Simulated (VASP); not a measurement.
# NdAl2S (P4mm) in VASP: notebook

Runs on NdAl2S. Level: PBE. Tasks: single point, relaxation of cell and atoms.

Program: VASP 6.6.1. These are calculated values, not measurements. Logs are shortened: lines on timing, memory, paths and dates and some standing lists are left out, and cuts for length are marked.

**1. The cell of the first run**

Symmetry: P4mm, No. 99, tetragonal system. The conventional cell has a = 4.724 Å, b = 4.724 Å, c = 3.834 Å, α = 90.00°, β = 90.00°, γ = 90.00°. Nd (site symmetry 4mm) has 4 Al at 2.36 Å within 3.1 Å. Al (site symmetry 2mm) has 2 Nd at 2.36 Å and 2 S at 2.63 Å within 3.1 Å. Within 3.6 Å of S (site symmetry 4mm) lie 8 Al at 2.63 to 3.57 Å and 4 Nd at 3.57 Å.

The cell was generated, and may not be a known phase.

**2. Single point, PBE**

The input, INCAR:

```
SYSTEM = NdAl2S
  ALGO = Normal
  EDIFF = 1E-6
  ENCUT = 500
  GGA = PE
  GGA_COMPAT = .FALSE.
  ISIF = 2
  ISMEAR = 0
  LASPH = .TRUE.
  LCHARG = .FALSE.
  LMAXMIX = 6
  LREAL = .FALSE.
  LWAVE = .FALSE.
  NBANDS = 20
  NELM = 200
  PREC = Accurate
  SIGMA = 0.1
```

The input, KPOINTS:

```
k-points
0
G
  4 4 4
  0 0 0
```

The input, POSCAR:

```
NdAl2S
1.0
    4.7235952400      0.0000000000      0.0000000000
    0.0000000000      4.7235952400      0.0000000000
    0.0000000000      0.0000000000      3.8337749700
Nd Al S
1 2 1
Direct
    0.0000000000      0.0000000000      0.6678819800
    0.5000000000      0.0000000000      0.6925324300
    0.0000000000      0.5000000000      0.6925324300
    0.5000000000      0.5000000000      0.9949246600
```

Potentials or basis: VASP PAW PBE potentials, release 64 (Nd_3, Al, S), 4f in core.

The run is started by

```console
> cat potpaw_PBE.64/Nd_3/POTCAR potpaw_PBE.64/Al/POTCAR potpaw_PBE.64/S/POTCAR > POTCAR
> mpirun -np 1 vasp_std > vasp.out
```

OUTCAR:

```text
SYSTEM = NdAl2S
   EDIFF = 1E-6
   ENCUT = 500
   GGA = PE
   ISIF = 2
   ISMEAR = 0
   LASPH = .TRUE.
   LREAL = .FALSE.
   NELM = 200
   PREC = Accurate

 ion  position               nearest neighbor table
   1  0.000  0.000  0.668-   2 2.36   3 2.36   3 2.36   2 2.36
   2  0.500  0.000  0.693-   1 2.36   1 2.36   4 2.63   4 2.63   3 3.34   3 3.34   3 3.34   3 3.34

   3  0.000  0.500  0.693-   1 2.36   1 2.36   4 2.63   4 2.63   2 3.34   2 3.34   2 3.34   2 3.34

   4  0.500  0.500  0.995-   2 2.63   3 2.63   2 2.63   3 2.63

  LATTYP: Found a simple tetragonal cell.
 ALAT       =     4.7235952400
 C/A-ratio  =     0.8116222443

  Lattice vectors:

 A1 = (   4.7235952400,   0.0000000000,   0.0000000000)
 A2 = (   0.0000000000,   4.7235952400,   0.0000000000)
 A3 = (   0.0000000000,   0.0000000000,   3.8337749700)

Analysis of symmetry for initial positions (statically):
=====================================================================
 Subroutine PRICEL returns:
 Original cell was already a primitive cell.

 Routine SETGRP: Setting up the symmetry group for a
 simple tetragonal supercell.

 Subroutine GETGRP returns: Found  8 space group operations
 (whereof  8 operations were pure point group operations)
 out of a pool of 16 trial point group operations.

The static configuration has the point symmetry C_4v.

Analysis of symmetry for dynamics (positions and initial velocities):
=====================================================================
 Subroutine PRICEL returns:
 Original cell was already a primitive cell.

 Routine SETGRP: Setting up the symmetry group for a
 simple tetragonal supercell.

 Subroutine GETGRP returns: Found  8 space group operations
 (whereof  8 operations were pure point group operations)
 out of a pool of 16 trial point group operations.

The dynamic configuration has the point symmetry C_4v.

 Subroutine INISYM returns: Found  8 space group operations
 (whereof  8 operations are pure point group operations),
 and found     1 'primitive' translations

----------------------------------------------------------------------------------------

                                     Primitive cell

  volume of cell :      85.5405

  direct lattice vectors                    reciprocal lattice vectors
     4.723595240  0.000000000  0.000000000     0.211703152  0.000000000  0.000000000
     0.000000000  4.723595240  0.000000000     0.000000000  0.211703152  0.000000000
     0.000000000  0.000000000  3.833774970     0.000000000  0.000000000  0.260839514

  length of vectors
     4.723595240  4.723595240  3.833774970     0.211703152  0.211703152  0.260839514

  position of ions in fractional coordinates (direct lattice)
     0.000000000  0.000000000  0.667881980
     0.500000000  0.000000000  0.692532430
     0.000000000  0.500000000  0.692532430
     0.500000000  0.500000000  0.994924660

  ion indices of the primitive-cell ions
   primitive index   ion index
                 1           1
                 2           2
                 3           3
                 4           4

----------------------------------------------------------------------------------------

 KPOINTS: k-points

Automatic generation of k-mesh.
 Grid dimensions read from file:
 generate k-points for:    4    4    4

 Generating k-lattice:

  Cartesian coordinates                     Fractional coordinates (reciprocal lattice)
     0.052925788  0.000000000  0.000000000     0.250000000  0.000000000  0.000000000
     0.000000000  0.052925788  0.000000000     0.000000000  0.250000000  0.000000000
     0.000000000  0.000000000  0.065209879     0.000000000  0.000000000  0.250000000

  Length of vectors
     0.052925788  0.052925788  0.065209879

  Shift w.r.t. Gamma in fractional coordinates (k-lattice)
     0.000000000  0.000000000  0.000000000

 Subroutine IBZKPT returns following result:
 ===========================================

 Found     18 irreducible k-points:

 Following reciprocal coordinates:
            Coordinates               Weight
  0.000000  0.000000  0.000000      1.000000
  0.250000  0.000000  0.000000      4.000000
  0.500000  0.000000  0.000000      2.000000
  0.250000  0.250000  0.000000      4.000000
  0.500000  0.250000  0.000000      4.000000
  0.500000  0.500000  0.000000      1.000000
[... 10 lines left out ...]
  0.500000  0.250000  0.500000      4.000000
  0.500000  0.500000  0.500000      1.000000
   k-points           NKPTS =     18   k-points in BZ     NKDIM =     18   number of bands    NBANDS=     20
   number of dos      NEDOS =    301   number of ions     NIONS =      4
   total plane-waves  NPLWV =  36288
   dimension x,y,z NGX =    36 NGY =   36 NGZ =   28
   dimension x,y,z NGXF=    72 NGYF=   72 NGZF=   56
   ions per type =               1   2   1
   NGX,Y,Z   is equivalent  to a cutoff of  12.67, 12.67, 12.14 a.u.
   NGXF,Y,Z  is equivalent  to a cutoff of  25.34, 25.34, 24.28 a.u.
 SYSTEM =  NdAl2S
   PREC   = accura    normal or accurate (medium, high low for compatibility)
   ISTART =      0    job   : 0-new  1-cont  2-samecut
   ICHARG =      2    charge: 1-file 2-atom 10-const
   ISPIN  =      1    spin polarized calculation?
   LNONCOLLINEAR =      F non collinear calculations
   LSORBIT =      F    spin-orbit coupling
   LASPH  =      T    aspherical Exc in radial PAW
   ENCUT  =  500.0 eV  36.75 Ry    6.06 a.u.   8.61  8.61  6.99*2*pi/ulx,y,z
   NELM   =    200;   NELMIN=  2; NELMDL= -5     # of ELM steps
   EDIFF  = 0.1E-05   stopping-criterion for ELM
   LREAL  =      F    real-space projection
   EDIFFG = 0.1E-04   stopping-criterion for IOM
   NSW    =      0    number of steps for IOM
   IBRION =     -1    ionic relax: 0-MD 1-quasi-New 2-CG
   NFREE  =      0    steps in history (QN), initial steepest desc. (CG)
   ISIF   =      2    stress and relaxation
   ISYM   =      2    0-nonsym 1-usesym 2-fastsym
   POTIM  = 0.5000    time-step for ionic-motion
   TEBEG  =    0.0;   TEEND  =   0.0 temperature during run
   PSTRESS=    0.0 pullay stress
   NELECT =      23.0000    total number of electrons
   NUPDOWN=      -1.0000    fix difference up-down
   EMIN   =  10.00;   EMAX   =-10.00  energy-range for DOS
   EFERMI =   0.00;   METHOD = LEGACY
   ISMEAR =     0;   SIGMA  =   0.10  broadening in eV -4-tet -1-fermi 0-gaus
[... 16 lines left out ...]
 Gauss-broadening in eV      SIGMA  =   0.10
  energy-cutoff  :      500.00
  volume of cell :       85.54
 maximum number of plane-waves:      2198
 NGX is ok and might be reduce to    36
   NGX = 17   NGY = 17   NGZ = 13

 number of electron      23.0000003 magnetization

 Free energy of the ion-electron system (eV)
  ---------------------------------------------------
  ext. energy  EPLUGINS =         0.00000000
  ---------------------------------------------------
  free energy    TOTEN  =        -9.28452688 eV

  energy without entropy =       -9.26523521  energy(sigma->0) =       -9.27488104

 E-fermi :   5.5672     XC(G=0):  -9.8368

 val. band max:        5.5393476627   @ k =   0.2500   0.2500   0.2500
 cond. band min:       5.5881611530   @ k =   0.5000   0.5000   0.0000
 fundamental gap:      0.0488134903
 Fermi energy:         5.5672458056

 k-point     1 :       0.0000    0.0000    0.0000
  band No.  band energies     occupation
      1     -31.8917      2.00000
      2     -13.7922      2.00000
      3     -13.7922      2.00000
      4     -12.8008      2.00000
      5      -8.3442      2.00000
      6       0.6118      2.00000
[... 12 lines left out ...]
     19      10.9630      0.00000
     20      11.4382      0.00000

 k-point     2 :       0.2500    0.0000    0.0000
  band No.  band energies     occupation
      1     -31.8875      2.00000
      2     -13.8873      2.00000
      3     -13.7880      2.00000
      4     -12.7976      2.00000
      5      -8.2096      2.00000
      6      -0.9790      2.00000
[... 12 lines left out ...]
     19      11.8011      0.00000
     20      12.1363      0.00000

 k-point     3 :       0.5000    0.0000    0.0000
  band No.  band energies     occupation
      1     -31.8833      2.00000
      2     -13.9788      2.00000
      3     -13.7839      2.00000
      4     -12.7944      2.00000
      5      -8.0709      2.00000
      6      -1.6772      2.00000
[... 12 lines left out ...]
     19      11.5503      0.00000
     20      12.3210      0.00000

 k-point     4 :       0.2500    0.2500    0.0000
  band No.  band energies     occupation
      1     -31.8833      2.00000
      2     -13.8835      2.00000
      3     -13.8725      2.00000
      4     -12.7949      2.00000
      5      -8.1485      2.00000
      6      -0.7834      2.00000
[... 12 lines left out ...]
     19      11.2144      0.00000
     20      12.0628      0.00000

 k-point     5 :       0.5000    0.2500    0.0000
  band No.  band energies     occupation
      1     -31.8791      2.00000
      2     -13.9651      2.00000
      3     -13.8688      2.00000
      4     -12.7923      2.00000
      5      -8.0888      2.00000
      6      -1.1235      2.00000
[... 12 lines left out ...]
     19      11.5627      0.00000
     20      11.6397      0.00000

 k-point     6 :       0.5000    0.5000    0.0000
  band No.  band energies     occupation
      1     -31.8750      2.00000
      2     -13.9512      2.00000
      3     -13.9512      2.00000
      4     -12.7901      2.00000
      5      -8.1071      2.00000
      6      -0.4285      2.00000
[... 12 lines left out ...]
     19      10.7302      0.00000
     20      10.7302      0.00000

 k-point     7 :       0.0000    0.0000    0.2500
  band No.  band energies     occupation
      1     -31.8796      2.00000
      2     -13.7706      2.00000
      3     -13.7706      2.00000
      4     -13.0042      2.00000
      5      -8.1596      2.00000
      6      -0.1662      2.00000
[... 12 lines left out ...]
     19      12.1315      0.00000
     20      12.4186      0.00000
[... 139 lines left out ...]
 k-point    14 :       0.2500    0.0000    0.5000
  band No.  band energies     occupation
      1     -31.8634      2.00000
      2     -13.8343      2.00000
      3     -13.7453      2.00000
      4     -13.1889      2.00000
      5      -7.8899      2.00000
      6      -0.6956      2.00000
[... 12 lines left out ...]
     19      11.2766      0.00000
     20      12.7779      0.00000

 k-point    15 :       0.5000    0.0000    0.5000
  band No.  band energies     occupation
      1     -31.8593      2.00000
      2     -13.9171      2.00000
      3     -13.7419      2.00000
      4     -13.1809      2.00000
      5      -7.8228      2.00000
      6      -0.6523      2.00000
[... 12 lines left out ...]
     19      11.3716      0.00000
     20      11.5865      0.00000

 k-point    16 :       0.2500    0.2500    0.5000
  band No.  band energies     occupation
      1     -31.8593      2.00000
      2     -13.8311      2.00000
      3     -13.8242      2.00000
      4     -13.1823      2.00000
      5      -7.8515      2.00000
      6      -0.2911      2.00000
[... 12 lines left out ...]
     19      11.0302      0.00000
     20      12.3868      0.00000

 k-point    17 :       0.5000    0.2500    0.5000
  band No.  band energies     occupation
      1     -31.8552      2.00000
      2     -13.9076      2.00000
      3     -13.8210      2.00000
      4     -13.1758      2.00000
      5      -7.8137      2.00000
      6      -0.2685      2.00000
[... 12 lines left out ...]
     19      11.8854      0.00000
     20      12.1471      0.00000

 k-point    18 :       0.5000    0.5000    0.5000
  band No.  band energies     occupation
      1     -31.8511      2.00000
      2     -13.8981      2.00000
      3     -13.8981      2.00000
      4     -13.1707      2.00000
      5      -7.8047      2.00000
      6       0.0150      2.00000
[... 12 lines left out ...]
     19      12.1191      0.00000
     20      12.2841      0.00000

------------------------ aborting loop because EDIFF is reached ----------------------------------------

  FORCE on cell =-STRESS in cart. coord.  units (eV):
  Direction    XX          YY          ZZ          XY          YZ          ZX
  --------------------------------------------------------------------------------------
  -------------------------------------------------------------------------------------
  Total       20.1726473     20.1726473     -4.0357938      0.0000000      0.0000000      0.0000000
  in kB      377.8344094    377.8344094    -75.5905624      0.0000000      0.0000000      0.0000000
  external PRESSURE =     226.6927521 kB  Pullay stress =       0.0000000 kB

 VOLUME and BASIS-vectors are now :
 -----------------------------------------------------------------------------
  energy-cutoff  :      500.00
  volume of cell :       85.54
      direct lattice vectors                 reciprocal lattice vectors
     4.723595240  0.000000000  0.000000000     0.211703152  0.000000000  0.000000000
     0.000000000  4.723595240  0.000000000     0.000000000  0.211703152  0.000000000
     0.000000000  0.000000000  3.833774970     0.000000000  0.000000000  0.260839514

 POSITION                                       TOTAL-FORCE (eV/Angst)
 -----------------------------------------------------------------------------------
      0.00000      0.00000      2.56051        -0.000000      0.000000     -0.437458
      2.36180      0.00000      2.65501         0.000000      0.000000      0.244183
      0.00000      2.36180      2.65501        -0.000000      0.000000      0.244183
      2.36180      2.36180      3.81432        -0.000000     -0.000000     -0.050909
 -----------------------------------------------------------------------------------
    total drift:                                0.000000      0.000000      0.000097

  FREE ENERGIE OF THE ION-ELECTRON SYSTEM (eV)
  ---------------------------------------------------
  free  energy   TOTEN  =        -9.2845268777 eV

  energy  without entropy=       -9.2652352063  energy(sigma->0) =       -9.27488104
```

It took 9.3 s on 1 thread of Intel Xeon 6975P-C (Granite Rapids), shared host; peak memory 0.19 GiB.

Results:

```yaml
Free_energy: -9.2845 eV
Pressure: 22.7 GPa
Largest_force: 0.437 eV/Å
Band_gap_on_the_k_mesh: zero (an odd number of electrons rules out a gap without spin polarisation)
```

Forces on the atoms (eV/Å):
```
Nd   0.000  0.000 -0.437
Al   0.000  0.000  0.244
Al   0.000  0.000  0.244
S    0.000  0.000 -0.051
```

Caveat: the k points lie up to 0.41 Å⁻¹ apart, too coarse for converged energies and pressures of a metal; spin-orbit coupling is left out, which moves the levels of the heavy elements; the 4f electrons are frozen in the core, so they carry no moment and show no levels; the run has no spin polarisation. Spin polarisation is off, so any magnetic state and its effect on volume and gap are missing.

**3. Relaxation of cell and atoms, PBE**

The input, INCAR:

```
SYSTEM = NdAl2S
ALGO = Normal ; EDIFF = 1E-7
EDIFFG = -0.04 ; ENCUT = 500
GGA = PE ; GGA_COMPAT = .False.
IBRION = 2 ; ISIF = 3
ISMEAR = 0 ; LASPH = .True.
LCHARG = .False. ; LMAXMIX = 6
LREAL = .False. ; LWAVE = .False.
NELM = 200 ; NELMIN = 4
NSW = 90 ; PREC = Accurate
SIGMA = 0.1
```

The input, KPOINTS:

```
k-points
0
Gamma
  4 4 4
  0 0 0
```

POSCAR is that of step 2.

Potentials or basis: VASP PAW PBE potentials, release 64 (Nd_3, Al, S), 4f in core.

The run is started by

```console
> cat potpaw_PBE.64/Nd_3/POTCAR potpaw_PBE.64/Al/POTCAR potpaw_PBE.64/S/POTCAR > POTCAR
> mpirun -np 1 vasp_std > vasp.out
```

Run time: 6.9 min. Hardware: 1 thread of Intel Xeon 6975P-C (Granite Rapids), shared host; peak memory 0.22 GiB.

Results (log left out):

| Property | Result |
| --- | --- |
| Free energy | -18.4942 eV |
| Relaxed volume | 21.25 Å³/atom |
| Relaxed cell | a = 4.034 Å, b = 4.034 Å, c = 5.224 Å, α = 90.00°, β = 90.00°, γ = 90.00° |
| Space group after relaxing (to 0.1 Å) | P4/mmm (No. 123) |
| Energy gained by relaxing | 2302.4 meV/atom |
| Ionic steps | 61 |
| Pressure after relaxing | 0.0 GPa |
| Largest force after relaxing | 0.017 eV/Å |
| Band gap on the k mesh | zero (an odd number of electrons rules out a gap without spin polarisation) |

Forces in eV/Å, atoms in the order of the input:
```
Nd   0.000  0.000  0.017
Al   0.000  0.000 -0.014
Al   0.000  0.000 -0.014
S    0.000  0.000  0.011
```

Stress tensor (GPa, compression positive):
```
 0.19  0.00  0.00
 0.00  0.19  0.00
 0.00  0.00 -0.29
```

Step by step:
```
step  energy change (eV)  largest force (eV/Å)  pressure (GPa)  volume (Å³)
   1              0.0000                0.4371           22.67        85.54
   3             -3.9737                0.6674           -2.25       123.25
   5             -5.2780                0.5365            1.39        97.88
   7             -5.2808                0.5330            1.85        96.95
   9             -5.3435                0.5834            0.57        99.62
  11             -5.6047                0.9208           -3.69       108.52
  13             -5.6514                0.9226           -5.10       112.36
  15             -5.8740                0.9950           -5.58       111.76
  17             -6.2821                0.7232           -5.82       108.67
  19             -6.6099                0.2810           -4.46       102.51
  21             -6.7672                0.4482           -0.14        92.64
  23             -6.7856                0.3438           -0.24        92.86
  25             -6.8238                0.7308            1.07        91.69
  27             -6.8624                0.4473            0.40        92.73
  29             -7.3955                0.7390           -0.95        97.67
  31             -7.4283                0.9874           -0.88        99.19
  33             -7.4741                0.8818           -0.93       100.03
  35             -7.6297                0.8874           -0.58        97.70
  37             -7.8114                0.9554           -0.08        94.10
  39             -8.5468                0.6602           -4.07        92.11
  41             -8.8011                1.3468           -3.62        89.50
  43             -9.0357                1.1898            0.97        83.09
  45             -9.0920                0.8996            1.16        82.93
  47             -9.1677                0.2763           -0.12        84.57
  49             -9.1734                0.2542           -0.09        84.47
  51             -9.1849                0.1225            1.01        82.43
  53             -9.1934                0.1123           -0.19        84.12
  55             -9.1981                0.1057           -0.29        84.50
  57             -9.2047                0.1259            0.20        84.68
  59             -9.2076                0.0614           -0.43        85.58
  61             -9.2097                0.0166            0.03        85.00
```

Final structure:
```xyz
4
Lattice="4.0337 0.0000 0.0000 0.0000 4.0337 0.0000 0.0000 0.0000 5.2239" Properties=species:S:1:pos:R:3 pbc="T T T"
Nd    0.0000    0.0000    2.6771
Al    2.0168    0.0000    0.0727
Al    0.0000    2.0168    0.0727
S     2.0168    2.0168    2.6514
```

Levels at points of the mesh, in eV from the Fermi level:
| k point | band 10 | band 11 | band 12 | band 13 | band 14 | band 15 |
| --- | --- | --- | --- | --- | --- | --- |
| (0.00, 0.00, 0.00) | -2.05 | 0.69 | 0.69 | 1.37 | 1.37 | 1.85 |
| (0.50, 0.00, 0.00) | -4.26 | 0.37 | 1.50 | 2.03 | 2.10 | 2.58 |
| (0.50, 0.50, 0.00) | -2.25 | -1.83 | -1.83 | -1.51 | -1.51 | 3.76 |
| (0.00, 0.00, 0.50) | -1.70 | -1.52 | -1.02 | -1.02 | 0.73 | 1.94 |
| (0.50, 0.00, 0.50) | -1.00 | 0.04 | 0.33 | 0.94 | 1.93 | 1.98 |
| (0.50, 0.50, 0.50) | -3.69 | -2.64 | 0.63 | 1.07 | 3.09 | 3.09 |

Caveat: the k points lie up to 0.39 Å⁻¹ apart in the final cell, too coarse for converged energies and pressures of a metal; a cell axis changed by over 15 % at a fixed basis, so the end point is rough; spin-orbit coupling is left out, which moves the levels of the heavy elements; the 4f electrons are frozen in the core, so they carry no moment and show no levels; the run has no spin polarisation. Spin polarisation is off, so any magnetic state and its effect on volume and gap are missing.

The gap in the log of VASP goes by the Fermi energy; the results here count the filled bands.